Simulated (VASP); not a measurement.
# Mo6C in VASP: relaxation of the atoms with PBEsol

Aim: the relaxation of the atoms of Mo6C with PBEsol.

Everything below comes from runs of VASP 6.6.1. Logs are shortened: lines on timing, memory, paths and dates and some standing lists are left out, and cuts for length are marked.

### 1 The cell of the first run

The cell holds a slab with vacuum, 7 atoms: a = 4.426 Å, b = 4.426 Å, c = 19.725 Å, α = 90.00°, β = 90.00°, γ = 120.00°.

### 2 Relaxation of the atoms, PBEsol

Input file INCAR:

```
SYSTEM = Mo6C
ALGO = Normal
DIPOL = 0.5 0.5 0.329
EDIFF = 1E-6
EDIFFG = -0.025
ENCUT = 520
GGA = PS
IBRION = 2
IDIPOL = 3
ISIF = 2
ISMEAR = 0
LASPH = .True.
LCHARG = .False.
LDIPOL = .True.
LREAL = .False.
LWAVE = .False.
NELM = 80
NSW = 36
PREC = Accurate
SIGMA = 0.1
```

Input file KPOINTS:

```
k-points
0
Gamma
  6 6 1
  0 0 0
```

Input file POSCAR:

```
Mo6C
1.0
    4.4256825775      0.0000000000      0.0000000000
   -2.2128412887      3.8327535412      0.0000000000
    0.0000000000      0.0000000000     19.7247696083
Mo C
6 1
Selective dynamics
Direct
    0.6666666667      0.3333333333      0.2027907083  F F F
    0.3333333333      0.6666666667      0.2485904155  F F F
    0.0000000000      0.0000000000      0.2943901228  F F F
    0.6666666667      0.3333333333      0.3368101117  F F F
    0.3333333333      0.6666666667      0.3772266205  F F F
    0.0000000000      0.0000000000      0.4169767136  F F F
    0.6666666667      0.3333333333      0.4287594185  F F T
```

Potentials or basis: VASP PAW PBE potentials, release 64 (Mo_sv, C).

The run is started by

```
$ cat potpaw_PBE.64/Mo_sv/POTCAR potpaw_PBE.64/C/POTCAR > POTCAR
$ mpirun -np 1 vasp_std > vasp.out
```

OUTCAR:

```text
SYSTEM = Mo6C
   EDIFF = 1E-6
   EDIFFG = -0.025
   ENCUT = 520
   GGA = PS
   IBRION = 2
   ISIF = 2
   ISMEAR = 0
   LASPH = .True.
   LREAL = .False.
   NELM = 80
   NSW = 36
   PREC = Accurate

 ion  position               nearest neighbor table
   1  0.667  0.333  0.203-   4 2.64   2 2.71   2 2.71   2 2.71   3 3.13   3 3.13   3 3.13
   2  0.333  0.667  0.249-   5 2.54   1 2.71   1 2.71   3 2.71   1 2.71   3 2.71   3 2.71   4 3.09
                             4 3.09   4 3.09
   3  0.000  0.000  0.294-   6 2.42   4 2.69   4 2.69   4 2.69   2 2.71   2 2.71   2 2.71   5 3.03
                             5 3.03   5 3.03   1 3.13   1 3.13   1 3.13
   4  0.667  0.333  0.337-   7 1.81   1 2.64   5 2.68   5 2.68   5 2.68   3 2.69   3 2.69   3 2.69
                             6 3.00   6 3.00   6 3.00   2 3.09   2 3.09   2 3.09
   5  0.333  0.667  0.377-   2 2.54   6 2.67   6 2.67   6 2.67   4 2.68   4 2.68   4 2.68   7 2.75
                             7 2.75   7 2.75   3 3.03   3 3.03   3 3.03
   6  0.000  0.000  0.417-   3 2.42   7 2.57   7 2.57   7 2.57   5 2.67   5 2.67   5 2.67   4 3.00
                             4 3.00   4 3.00
   7  0.667  0.333  0.429-   4 1.81   6 2.57   6 2.57   6 2.57   5 2.75   5 2.75   5 2.75

  LATTYP: Found a hexagonal cell.
 ALAT       =     4.4256825775
 C/A-ratio  =     4.4568875564

  Lattice vectors:

 A1 = (   4.4256825775,   0.0000000000,   0.0000000000)
 A2 = (  -2.2128412887,   3.8327535412,   0.0000000000)
 A3 = (   0.0000000000,   0.0000000000,  19.7247696083)

Analysis of symmetry for initial positions (statically):
=====================================================================
 Subroutine PRICEL returns:
 Original cell was already a primitive cell.

 Routine SETGRP: Setting up the symmetry group for a
 hexagonal supercell.

 Subroutine GETGRP returns: Found  6 space group operations
 (whereof  6 operations were pure point group operations)
 out of a pool of 24 trial point group operations.

The static configuration has the point symmetry C_3v.

Analysis of symmetry for dynamics (positions and initial velocities):
=====================================================================
 Subroutine PRICEL returns:
 Original cell was already a primitive cell.

 Routine SETGRP: Setting up the symmetry group for a
 hexagonal supercell.

 Subroutine GETGRP returns: Found  6 space group operations
 (whereof  6 operations were pure point group operations)
 out of a pool of 24 trial point group operations.

The dynamic configuration has the point symmetry C_3v.

Analysis of constrained symmetry for selective dynamics:
=====================================================================
 Subroutine PRICEL returns:
 Original cell was already a primitive cell.

 Routine SETGRP: Setting up the symmetry group for a
 hexagonal supercell.

 Subroutine GETGRP returns: Found  6 space group operations
 (whereof  6 operations were pure point group operations)
 out of a pool of 24 trial point group operations.

The constrained configuration has the point symmetry C_3v.

 Subroutine INISYM returns: Found  6 space group operations
 (whereof  6 operations are pure point group operations),
 and found     1 'primitive' translations

----------------------------------------------------------------------------------------

                                     Primitive cell

  volume of cell :     334.5824

  direct lattice vectors                    reciprocal lattice vectors
     4.425682577  0.000000000  0.000000000     0.225953846  0.130454514  0.000000000
    -2.212841289  3.832753541  0.000000000     0.000000000  0.260909028  0.000000000
     0.000000000  0.000000000 19.724769608     0.000000000  0.000000000  0.050697677

  length of vectors
     4.425682577  4.425682577 19.724769608     0.260909028  0.260909028  0.050697677

  position of ions in fractional coordinates (direct lattice)
     0.666666667  0.333333333  0.202790708
     0.333333333  0.666666667  0.248590415
     0.000000000  0.000000000  0.294390123
     0.666666667  0.333333333  0.336810112
     0.333333333  0.666666667  0.377226620
     0.000000000  0.000000000  0.416976714
     0.666666667  0.333333333  0.428759419

  ion indices of the primitive-cell ions
   primitive index   ion index
                 1           1
                 2           2
                 3           3
                 4           4
                 5           5
                 6           6
                 7           7

----------------------------------------------------------------------------------------

 KPOINTS: k-points

Automatic generation of k-mesh.
 Grid dimensions read from file:
 generate k-points for:    6    6    1

 Generating k-lattice:

  Cartesian coordinates                     Fractional coordinates (reciprocal lattice)
     0.037658974  0.021742419  0.000000000     0.166666667  0.000000000  0.000000000
     0.000000000  0.043484838  0.000000000     0.000000000  0.166666667  0.000000000
     0.000000000  0.000000000  0.050697677     0.000000000  0.000000000  1.000000000

  Length of vectors
     0.043484838  0.043484838  0.050697677

  Shift w.r.t. Gamma in fractional coordinates (k-lattice)
     0.000000000  0.000000000  0.000000000

 Subroutine IBZKPT returns following result:
 ===========================================

 Found      7 irreducible k-points:

 Following reciprocal coordinates:
            Coordinates               Weight
  0.000000  0.000000  0.000000      1.000000
  0.166667  0.000000  0.000000      6.000000
  0.333333  0.000000  0.000000      6.000000
  0.500000  0.000000  0.000000      3.000000
  0.166667  0.166667  0.000000      6.000000
  0.333333  0.166667  0.000000     12.000000
  0.333333  0.333333  0.000000      2.000000
   k-points           NKPTS =      7   k-points in BZ     NKDIM =      7   number of bands    NBANDS=     52
   number of dos      NEDOS =    301   number of ions     NIONS =      7
   total plane-waves  NPLWV = 194400
   dimension x,y,z NGX =    36 NGY =   36 NGZ =  150
   dimension x,y,z NGXF=    72 NGYF=   72 NGZF=  300
   ions per type =               6   1
   NGX,Y,Z   is equivalent  to a cutoff of  13.52, 13.52, 12.64 a.u.
   NGXF,Y,Z  is equivalent  to a cutoff of  27.05, 27.05, 25.28 a.u.
 SYSTEM =  Mo6C
   PREC   = accura    normal or accurate (medium, high low for compatibility)
   ISTART =      0    job   : 0-new  1-cont  2-samecut
   ICHARG =      2    charge: 1-file 2-atom 10-const
   ISPIN  =      1    spin polarized calculation?
   LNONCOLLINEAR =      F non collinear calculations
   LSORBIT =      F    spin-orbit coupling
   LASPH  =      T    aspherical Exc in radial PAW
   ENCUT  =  520.0 eV  38.22 Ry    6.18 a.u.   8.23  8.23 36.67*2*pi/ulx,y,z
   NELM   =     80;   NELMIN=  2; NELMDL= -5     # of ELM steps
   EDIFF  = 0.1E-05   stopping-criterion for ELM
   LREAL  =      F    real-space projection
   EDIFFG = -.3E-01   stopping-criterion for IOM
   NSW    =     36    number of steps for IOM
   IBRION =      2    ionic relax: 0-MD 1-quasi-New 2-CG
   NFREE  =      1    steps in history (QN), initial steepest desc. (CG)
   ISIF   =      2    stress and relaxation
   ISYM   =      2    0-nonsym 1-usesym 2-fastsym
   POTIM  = 0.5000    time-step for ionic-motion
   TEBEG  =    0.0;   TEEND  =   0.0 temperature during run
   PSTRESS=    0.0 pullay stress
   NELECT =      88.0000    total number of electrons
   NUPDOWN=      -1.0000    fix difference up-down
   EMIN   =  10.00;   EMAX   =-10.00  energy-range for DOS
   EFERMI =   0.00;   METHOD = LEGACY
   ISMEAR =     0;   SIGMA  =   0.10  broadening in eV -4-tet -1-fermi 0-gaus
   EFERMI_NEDOS =   21; number of points for ismear=-14 and -15
   IALGO  =     38    algorithm
   IMIX   =      4    mixing-type and parameters
     AMIX     =   0.40;   BMIX     =  1.00
     AMIX_MAG =   1.60;   BMIX_MAG =  1.00
  volume/ion in A,a.u.               =      47.80       322.55
  Fermi-wavevector in a.u.,A,eV,Ry     =   1.048901  1.982136 14.969052  1.100194
  Thomas-Fermi vector in A             =   2.183842
   LORBIT       =      0    0 simple, 1 ext, 2 COOP (PROOUT), +10 PAW based schemes
   GGA     = PS    functional components
   LHFCALC =     F    Hartree Fock is set to
   AEXX    =    0.0000 exact exchange contribution
   IVDW    =     0    specifies the selected vdW correction
   LEPSILON=     F    determine dielectric tensor
   LRPA    =     F    only Hartree local field effects (RPA)
 conjugate gradient relaxation of ions
 non-spin polarized calculation
 Gauss-broadening in eV      SIGMA  =   0.10
  energy-cutoff  :      520.00
  volume of cell :      334.58
 maximum number of plane-waves:      9055
 NGX is ok and might be reduce to    36

 dipolmoment           0.000000      0.000000     -0.033069 electrons x Angstroem

--------------------------------------- Ionic step        1  -------------------------------------------

 number of electron      88.0000013 magnetization

 Free energy of the ion-electron system (eV)
  ---------------------------------------------------
  ext. energy  EPLUGINS =         0.00000000
  ---------------------------------------------------
  free energy    TOTEN  =       -71.31013497 eV

  energy without entropy =      -71.28624782  energy(sigma->0) =      -71.29819140

------------------------ aborting loop because EDIFF is reached ----------------------------------------

  FORCE on cell =-STRESS in cart. coord.  units (eV):
  Direction    XX          YY          ZZ          XY          YZ          ZX
  --------------------------------------------------------------------------------------
  -------------------------------------------------------------------------------------
  Total       -8.2777919     -8.2777919      8.9762805     -0.0000000      0.0000000      0.0000000
  in kB      -39.6389363    -39.6389363     42.9837104     -0.0000000      0.0000000      0.0000000
  external PRESSURE =     -12.0980540 kB  Pullay stress =       0.0000000 kB
[... 67 lines left out ...]
  energy  without entropy=      -71.5035798173  energy(sigma->0) =      -71.51722005

--------------------------------------- Ionic step        3  -------------------------------------------

 number of electron      88.0000012 magnetization

 dipolmoment           0.000000      0.000000      0.127281 electrons x Angstroem

 Free energy of the ion-electron system (eV)
  ---------------------------------------------------
  ext. energy  EPLUGINS =         0.00000000
  ---------------------------------------------------
  free energy    TOTEN  =       -71.53626445 eV

  energy without entropy =      -71.50983440  energy(sigma->0) =      -71.52304943

 E-fermi :   0.7253     XC(G=0):  -5.0323

 val. band max:        0.6459654087   @ k =   0.1667   0.1667   0.0000
 cond. band min:       0.7646992518   @ k =   0.5000   0.0000   0.0000
 fundamental gap:      0.1187338431
 Fermi energy:         0.7252757046

 k-point     1 :       0.0000    0.0000    0.0000
  band No.  band energies     occupation
      1     -60.5660      2.00000
      2     -60.3019      2.00000
      3     -60.2628      2.00000
      4     -60.1447      2.00000
      5     -60.0101      2.00000
      6     -59.8528      2.00000
[... 374 lines left out ...]
     51       2.0603      0.00000
     52       2.4440      0.00000

------------------------ aborting loop because EDIFF is reached ----------------------------------------

 vacuum level on the upper side and lower side of the slab       (xc-potential included)         0.657        -0.665

  FORCE on cell =-STRESS in cart. coord.  units (eV):
  Direction    XX          YY          ZZ          XY          YZ          ZX
  --------------------------------------------------------------------------------------
  -------------------------------------------------------------------------------------
  Total       -9.1456914     -9.1456914      2.3787435     -0.0000000      0.0000000      0.0000000
  in kB      -43.7949494    -43.7949494     11.3908229     -0.0000000      0.0000000      0.0000000
  external PRESSURE =     -25.3996919 kB  Pullay stress =       0.0000000 kB

 VOLUME and BASIS-vectors are now :
 -----------------------------------------------------------------------------
  energy-cutoff  :      520.00
  volume of cell :      334.58
      direct lattice vectors                 reciprocal lattice vectors
     4.425682577  0.000000000  0.000000000     0.225953846  0.130454514  0.000000000
    -2.212841289  3.832753541  0.000000000     0.000000000  0.260909028  0.000000000
     0.000000000  0.000000000 19.724769608     0.000000000  0.000000000  0.050697677
[... 13 lines left out ...]
  FREE ENERGIE OF THE ION-ELECTRON SYSTEM (eV)
  ---------------------------------------------------
  free  energy   TOTEN  =       -71.5362644549 eV

  energy  without entropy=      -71.5098343999  energy(sigma->0) =      -71.52304943

 reached required accuracy - stopping structural energy minimisation

 vacuum level on the upper side and lower side of the slab         5.649         4.293
```

Wall time 13 min (1 thread of Intel Xeon (Emerald Rapids), shared host); peak memory 0.53 GiB.

Results:

```
Free energy               : -71.5363 eV
Energy gained by relaxing : 32.3 meV/atom
Ionic steps               : 3
Band gap on the k mesh    : zero (bands 44 and 45 overlap by 0.20 eV)
```

The path:
```
step  energy change (eV)  largest force on free atoms (eV/Å)  pressure (GPa)
   1              0.0000                              3.4981           -1.21
   2             -0.2207                              0.4215           -2.73
   3             -0.2261                              0.0116           -2.54
```

Final structure:
```xyz
7
Lattice="4.4257 0.0000 0.0000 -2.2128 3.8328 0.0000 0.0000 0.0000 19.7248" Properties=species:S:1:pos:R:3 pbc="T T T"
Mo    2.2128    1.2776    4.0000
Mo    0.0000    2.5552    4.9034
Mo    0.0000    0.0000    5.8068
Mo    2.2128    1.2776    6.6435
Mo    0.0000    2.5552    7.4407
Mo    0.0000    0.0000    8.2248
C     2.2128    1.2776    8.6001
```

Levels at points of the mesh, in eV from the Fermi level:
| k point | band 42 | band 43 | band 44 | band 45 | band 46 | band 47 |
| --- | --- | --- | --- | --- | --- | --- |
| (0.00, 0.00, 0.00) | -1.23 | -1.18 | 0.10 | 0.59 | 0.59 | 1.18 |
| (0.50, 0.00, 0.00) | -0.73 | -0.27 | -0.09 | 0.04 | 0.16 | 0.82 |

Caveat: the PAW data sets were made with another functional, which shifts forces and pressure a little.

The gap in the log of VASP goes by the Fermi energy; the results here count the filled bands.